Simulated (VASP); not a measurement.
# Cr (Fm-3m) in VASP: notebook

Cr is run at these levels: PBEsol; tasks: relaxation of cell and atoms.

All numbers are computed with VASP 6.6.1; they aren't measurements. Logs are shortened: lines on timing, memory, paths and dates and some standing lists are left out, and cuts for length are marked.

## 1. The cell of the first run

It takes space group Fm-3m (No. 225, cubic). Conventional cell: a = 4.407 Å, b = 4.407 Å, c = 4.407 Å, α = 90.00°, β = 90.00°, γ = 90.00°. Cr (site symmetry m-3m) has 12 Cr at 3.12 Å within 4.1 Å.

## 2. Relaxation of cell and atoms, PBEsol, collinear spin, ferromagnetic start

Input file INCAR:

```
PREC = Accurate
ENCUT = 600
EDIFF = 1E-6
ISMEAR = 0
SIGMA = 0.1
LREAL = False
LASPH = True
NELM = 150
ALGO = Normal
ISIF = 3
LWAVE = False
LCHARG = False
ISPIN = 2
MAGMOM = 4.13
LORBIT = 11
LMAXMIX = 4
GGA = PS
IBRION = 2
NSW = 80
EDIFFG = -0.05
```

Input file KPOINTS:

```
Automatic mesh
0
Gamma
  8 8 8
```

Input file POSCAR:

```
Cr
1.0
    0.0000000000      2.2033871507      2.2033871507
    2.2033871507      0.0000000000      2.2033871507
    2.2033871507      2.2033871507      0.0000000000
Cr
1
Direct
    0.0000000000      0.0000000000      0.0000000000
```

Potentials or basis: VASP PAW PBE potentials, release 64 (Cr_pv).

Command:

```
cat potpaw_PBE.64/Cr_pv/POTCAR > POTCAR
mpirun -np 1 vasp_std > vasp.out
```

OUTCAR:

```text
PREC = Accurate
   ENCUT = 600
   EDIFF = 1E-6
   ISMEAR = 0
   LREAL = False
   LASPH = True
   NELM = 150
   ISIF = 3
   ISPIN = 2
   LORBIT = 11
   GGA = PS
   IBRION = 2
   NSW = 80
   EDIFFG = -0.05

 ion  position               nearest neighbor table
   1  0.000  0.000  0.000-

  LATTYP: Found a face centered cubic cell.
 ALAT       =     4.4067743014

  Lattice vectors:

 A1 = (   0.0000000000,   2.2033871507,   2.2033871507)
 A2 = (   2.2033871507,   0.0000000000,   2.2033871507)
 A3 = (   2.2033871507,   2.2033871507,   0.0000000000)

Analysis of symmetry for initial positions (statically):
=====================================================================
 Subroutine PRICEL returns:
 Original cell was already a primitive cell.

 Routine SETGRP: Setting up the symmetry group for a
 face centered cubic supercell.

 Subroutine GETGRP returns: Found 48 space group operations
[... 9 lines left out ...]

 Routine SETGRP: Setting up the symmetry group for a
 face centered cubic supercell.

 Subroutine GETGRP returns: Found 48 space group operations
 (whereof 48 operations were pure point group operations)
 out of a pool of 48 trial point group operations.

The dynamic configuration has the point symmetry O_h .

Analysis of structural, dynamic, and magnetic symmetry:
=====================================================================
 Subroutine PRICEL returns:
 Original cell was already a primitive cell.

 Routine SETGRP: Setting up the symmetry group for a
 face centered cubic supercell.

 Subroutine GETGRP returns: Found 48 space group operations
 (whereof 48 operations were pure point group operations)
 out of a pool of 48 trial point group operations.

The overall configuration has the point symmetry O_h .

 Subroutine INISYM returns: Found 48 space group operations
[... 5 lines left out ...]
                                     Primitive cell

  volume of cell :      21.3945

  direct lattice vectors                    reciprocal lattice vectors
     0.000000000  2.203387151  2.203387151    -0.226923353  0.226923353  0.226923353
     2.203387151  0.000000000  2.203387151     0.226923353 -0.226923353  0.226923353
     2.203387151  2.203387151  0.000000000     0.226923353  0.226923353 -0.226923353

  length of vectors
     3.116059992  3.116059992  3.116059992     0.393042777  0.393042777  0.393042777

  position of ions in fractional coordinates (direct lattice)
     0.000000000  0.000000000  0.000000000

  ion indices of the primitive-cell ions
   primitive index   ion index
                 1           1

----------------------------------------------------------------------------------------

 KPOINTS: Automatic mesh

Automatic generation of k-mesh.
 Grid dimensions read from file:
 generate k-points for:    8    8    8

 Generating k-lattice:

  Cartesian coordinates                     Fractional coordinates (reciprocal lattice)
    -0.028365419  0.028365419  0.028365419     0.125000000  0.000000000  0.000000000
     0.028365419 -0.028365419  0.028365419     0.000000000  0.125000000  0.000000000
     0.028365419  0.028365419 -0.028365419     0.000000000  0.000000000  0.125000000

  Length of vectors
     0.049130347  0.049130347  0.049130347

  Shift w.r.t. Gamma in fractional coordinates (k-lattice)
     0.000000000  0.000000000  0.000000000

 Subroutine IBZKPT returns following result:
 ===========================================

 Found     29 irreducible k-points:

 Following reciprocal coordinates:
            Coordinates               Weight
  0.000000  0.000000  0.000000      1.000000
  0.125000  0.000000  0.000000      8.000000
  0.250000  0.000000  0.000000      8.000000
  0.375000  0.000000  0.000000      8.000000
  0.500000  0.000000  0.000000      4.000000
  0.125000  0.125000  0.000000      6.000000
[... 16 lines left out ...]
  0.500000  0.250000  0.125000     48.000000
 -0.375000  0.250000  0.125000     24.000000
 [... further k-points ...]
   k-points           NKPTS =     29   k-points in BZ     NKDIM =     29   number of bands    NBANDS=     12
   number of dos      NEDOS =    301   number of ions     NIONS =      1
   total plane-waves  NPLWV =  21952
   dimension x,y,z NGX =    28 NGY =   28 NGZ =   28
   dimension x,y,z NGXF=    56 NGYF=   56 NGZF=   56
   ions per type =               1
   NGX,Y,Z   is equivalent  to a cutoff of  14.94, 14.94, 14.94 a.u.
   NGXF,Y,Z  is equivalent  to a cutoff of  29.88, 29.88, 29.88 a.u.
 SYSTEM =  unknown system
   PREC   = accura    normal or accurate (medium, high low for compatibility)
   ISTART =      0    job   : 0-new  1-cont  2-samecut
   ICHARG =      2    charge: 1-file 2-atom 10-const
   ISPIN  =      2    spin polarized calculation?
   LNONCOLLINEAR =      F non collinear calculations
   LSORBIT =      F    spin-orbit coupling
   LASPH  =      T    aspherical Exc in radial PAW
   ENCUT  =  600.0 eV  44.10 Ry    6.64 a.u.   6.22  6.22  6.22*2*pi/ulx,y,z
   NELM   =    150;   NELMIN=  2; NELMDL= -5     # of ELM steps
   EDIFF  = 0.1E-05   stopping-criterion for ELM
   LREAL  =      F    real-space projection
   EDIFFG = -.5E-01   stopping-criterion for IOM
   NSW    =     80    number of steps for IOM
   IBRION =      2    ionic relax: 0-MD 1-quasi-New 2-CG
   NFREE  =      1    steps in history (QN), initial steepest desc. (CG)
   ISIF   =      3    stress and relaxation
   ISYM   =      2    0-nonsym 1-usesym 2-fastsym
   POTIM  = 0.5000    time-step for ionic-motion
   TEBEG  =    0.0;   TEEND  =   0.0 temperature during run
   PSTRESS=    0.0 pullay stress
   NELECT =      12.0000    total number of electrons
   NUPDOWN=      -1.0000    fix difference up-down
   EMIN   =  10.00;   EMAX   =-10.00  energy-range for DOS
   EFERMI =   0.00;   METHOD = LEGACY
   ISMEAR =     0;   SIGMA  =   0.10  broadening in eV -4-tet -1-fermi 0-gaus
   EFERMI_NEDOS =   21; number of points for ismear=-14 and -15
   IALGO  =     38    algorithm
   IMIX   =      4    mixing-type and parameters
     AMIX     =   0.40;   BMIX     =  1.00
     AMIX_MAG =   1.60;   BMIX_MAG =  1.00
  volume/ion in A,a.u.               =      21.39       144.38
  Fermi-wavevector in a.u.,A,eV,Ry     =   1.350106  2.551330 24.800501  1.822785
  Thomas-Fermi vector in A             =   2.477638
   LORBIT       =     11    0 simple, 1 ext, 2 COOP (PROOUT), +10 PAW based schemes
   GGA     = PS    functional components
   LHFCALC =     F    Hartree Fock is set to
   AEXX    =    0.0000 exact exchange contribution
   IVDW    =     0    specifies the selected vdW correction
   LEPSILON=     F    determine dielectric tensor
   LRPA    =     F    only Hartree local field effects (RPA)
 conjugate gradient relaxation of ions
 spin polarized calculation
 Gauss-broadening in eV      SIGMA  =   0.10
  energy-cutoff  :      600.00
  volume of cell :       21.39
 maximum number of plane-waves:       725
 NGX is ok and might be reduce to    28
   NGX = 13   NGY = 13   NGZ = 13

--------------------------------------- Ionic step        1  -------------------------------------------

 number of electron      12.0000003 magnetization       4.0481940

 Free energy of the ion-electron system (eV)
  ---------------------------------------------------
  ext. energy  EPLUGINS =         0.00000000
  ---------------------------------------------------
  free energy    TOTEN  =        -8.17746755 eV

  energy without entropy =       -8.16181506  energy(sigma->0) =       -8.16964131

------------------------ aborting loop because EDIFF is reached ----------------------------------------

  FORCE on cell =-STRESS in cart. coord.  units (eV):
  Direction    XX          YY          ZZ          XY          YZ          ZX
  --------------------------------------------------------------------------------------
  -------------------------------------------------------------------------------------
  Total       -1.7218068     -1.7218068     -1.7218068      0.0000000      0.0000000      0.0000000
  in kB     -128.9414581   -128.9414581   -128.9414581      0.0000000      0.0000000      0.0000000
  external PRESSURE =    -128.9414581 kB  Pullay stress =       0.0000000 kB
[... 88 lines left out ...]
  FREE ENERGIE OF THE ION-ELECTRON SYSTEM (eV)
  ---------------------------------------------------
  free  energy   TOTEN  =        -5.1858212130 eV

  energy  without entropy=       -5.1838163957  energy(sigma->0) =       -5.18481880

 E-fermi :   7.9716     XC(G=0): -12.7058

 val. band max:        7.9664719761   @ k =   0.1250   0.1250   0.0000
 cond. band min:       7.9731348487   @ k =   0.2500   0.1250   0.0000
 fundamental gap:      0.0066628726
 Fermi energy:         7.9715699281

 spin component 1

 k-point     1 :       0.0000    0.0000    0.0000
  band No.  band energies     occupation
      1     -34.4897      1.00000
      2     -34.4897      1.00000
      3     -34.4897      1.00000
      4       1.1292      1.00000
      5       7.6920      0.99996
      6       7.6920      0.99996
      7       7.6920      0.99996
      8       9.0384      0.00000
      9       9.0384      0.00000
     10      15.3321      0.00000
     11      26.7515      0.00000
     12      31.2848      0.00000
[... 697 lines left out ...]
      1     -34.9093      1.00000
      2     -34.6838      1.00000
      3     -34.5981      1.00000
      4       5.6976      1.00000
      5       6.4971      1.00000
      6       7.3721      1.00000
      7       8.3367      0.00000
      8       9.8876      0.00000
      9      12.8405      0.00000
     10      15.3018      0.00000
     11      15.6394      0.00000
     12      22.8435      0.00000

 [... further k-points ...]

[... ionic steps 4 to 7 ...]

--------------------------------------- Ionic step        8  -------------------------------------------

 number of electron      12.0000002 magnetization       0.0000002

 number of electron      12.0000002 magnetization      -0.0000003
[... 71 lines left out ...]
 number of electron      12.0000002 magnetization       0.0000013

 number of electron      12.0000002 magnetization      -0.0000004

 Free energy of the ion-electron system (eV)
  ---------------------------------------------------
  ext. energy  EPLUGINS =         0.00000000
  ---------------------------------------------------
  free energy    TOTEN  =        -9.83676144 eV

  energy without entropy =       -9.82589787  energy(sigma->0) =       -9.83132965

 E-fermi :  10.5109     XC(G=0): -13.8542

 val. band max:       10.5005914178   @ k =   0.1250   0.1250   0.0000
 cond. band min:      10.6383949638   @ k =   0.3750   0.1250   0.0000
 fundamental gap:      0.1378035460
 Fermi energy:        10.5109320556

 spin component 1

 k-point     1 :       0.0000    0.0000    0.0000
  band No.  band energies     occupation
      1     -31.5970      1.00000
      2     -31.5970      1.00000
      3     -31.5970      1.00000
      4       2.9964      1.00000
      5      10.1338      1.00000
      6      10.1338      1.00000
      7      10.1338      1.00000
      8      11.9479      0.00000
      9      11.9479      0.00000
     10      18.0713      0.00000
     11      30.6504      0.00000
     12      36.4195      0.00000
[... 737 lines left out ...]
  FREE ENERGIE OF THE ION-ELECTRON SYSTEM (eV)
  ---------------------------------------------------
  free  energy   TOTEN  =        -9.8367614403 eV

  energy  without entropy=       -9.8258978696  energy(sigma->0) =       -9.83132965

 reached required accuracy - stopping structural energy minimisation

 total charge

# of ion       s       p       d       tot
------------------------------------------
    1        0.447   6.409   4.215  11.071

 magnetization (x)

# of ion       s       p       d       tot
------------------------------------------
    1       -0.000  -0.000  -0.000  -0.000
```

Run time: 4.7 min. Hardware: 1 thread of AMD EPYC 7R13, shared host; peak memory 0.17 GiB.

Results:

| Property | Result |
| --- | --- |
| Free energy | -9.8368 eV |
| Relaxed volume | 11.50 Å³/atom |
| Relaxed cell | a = 2.533 Å, b = 2.533 Å, c = 2.533 Å, α = 60.00°, β = 60.00°, γ = 60.00° |
| Space group after relaxing (to 0.05 Å) | Fm-3m (No. 225) |
| Energy gained by relaxing | 1659.3 meV/atom |
| Ionic steps | 10 |
| Pressure after relaxing | 0.0 GPa |
| Band gap on the k mesh | zero (filled and empty bands overlap) |
| Net moment | 0.00 μB per cell |
| Valence electrons inside the program's atomic spheres | Cr 11.07 |

Step by step:
```csv
step,energy change (eV),largest force (eV/Å),pressure (GPa),volume (Å³)
1,0.0000,0.0000,-12.89,21.39
2,-0.7283,0.0000,-42.86,16.49
3,2.9916,0.0000,475.20,6.37
4,-1.3265,0.0000,-34.62,14.08
5,-1.4980,0.0000,41.94,10.14
6,-1.6501,0.0000,-7.99,11.86
7,-1.6592,0.0000,-0.88,11.54
8,-1.6583,0.0000,2.74,11.38
9,-1.6535,0.0000,-6.25,11.79
10,-1.6593,0.0000,-0.01,11.50
```

Final structure:
```
Cr
1.0
     0.00000    1.79137    1.79137
     1.79137    0.00000    1.79137
     1.79137    1.79137    0.00000
Cr
1
Direct
  0.00000 0.00000 0.00000
```

Caveat: the starting moments collapsed, and a magnetic state may lie lower; the volume moved by over 15 % at a fixed basis, so the end points are rough; the PAW data sets were made with another functional, which shifts forces and pressure a little.

## 3. Relaxation of cell and atoms, PBEsol

This run uses another cell than the first one, of 11.54 Å³/atom, 0.539 times its volume.

Input file INCAR:

```
SYSTEM = Cr
PREC = Accurate
ENCUT = 600
EDIFF = 1E-7
ISMEAR = 0
SIGMA = 0.1
LREAL = .False.
LASPH = .True.
NELM = 80
ALGO = Normal
ISIF = 3
LWAVE = .False.
LCHARG = .False.
GGA = PS
IBRION = 2
NSW = 80
EDIFFG = -0.01
```

Input file KPOINTS:

```
Automatic mesh
0
Gamma
  20 20 20
  0 0 0
```

Input file POSCAR:

```
Cr
1.0
    0.0000000000      1.7935461998      1.7935461998
    1.7935461998      0.0000000000      1.7935461998
    1.7935461998      1.7935461998      0.0000000000
Cr
1
Direct
    0.0000000000      0.0000000000      0.0000000000
```

Potentials or basis: VASP PAW PBE potentials, release 64 (Cr_pv).

Command:

```
cat potpaw_PBE.64/Cr_pv/POTCAR > POTCAR
mpirun -np 1 vasp_std > vasp.out
```

Run time: 2.5 min. Hardware: 1 thread of AMD EPYC 7R13, shared host; peak memory 0.13 GiB.

The run converged. Its results:

| Item | Value |
| --- | --- |
| Free energy | -9.8381 eV |
| Relaxed volume | 11.43 Å³/atom |
| Relaxed cell | a = 2.528 Å, b = 2.528 Å, c = 2.528 Å, α = 60.00°, β = 60.00°, γ = 60.00° |
| Space group after relaxing (to 0.05 Å) | Fm-3m (No. 225) |
| Energy gained by relaxing | 0.9 meV/atom |
| Ionic steps | 3 |
| Pressure after relaxing | 0.0 GPa |
| Band gap on the k mesh | zero (band 6 reaches 13.35 eV, above the bottom of band 7 at 10.26 eV) |

The path:
```
step  energy change (eV)  largest force (eV/Å)  pressure (GPa)  volume (Å³)
   1              0.0000                0.0000           -2.48        11.54
   2              0.0016                0.0000            4.38        11.24
   3             -0.0009                0.0000           -0.01        11.43
```

Final structure:
```xyz
1
Lattice="0.0000 1.7877 1.7877 1.7877 0.0000 1.7877 1.7877 1.7877 0.0000" Properties=species:S:1:pos:R:3 pbc="T T T"
Cr    0.0000    0.0000    0.0000
```

Levels at points of the mesh, in eV from the Fermi level:
```tsv
k point	band 2	band 3	band 4	band 5	band 6	band 7	band 8	band 9	band 10
(0.00, 0.00, 0.00)	-42.14	-42.14	-7.64	-0.44	-0.44	-0.44	1.40	1.40	7.56
(0.50, 0.00, 0.00)	-42.26	-42.26	-4.06	-0.59	-0.59	0.92	2.69	2.69	7.56
(0.50, 0.50, 0.00)	-42.47	-42.47	-4.34	-3.44	2.64	3.04	3.04	3.90	7.56
```

Caveat: the PAW data sets were made with another functional, which shifts forces and pressure a little; the run has no spin polarisation. Spin polarisation is off, so any magnetic state and its effect on volume and gap are missing.
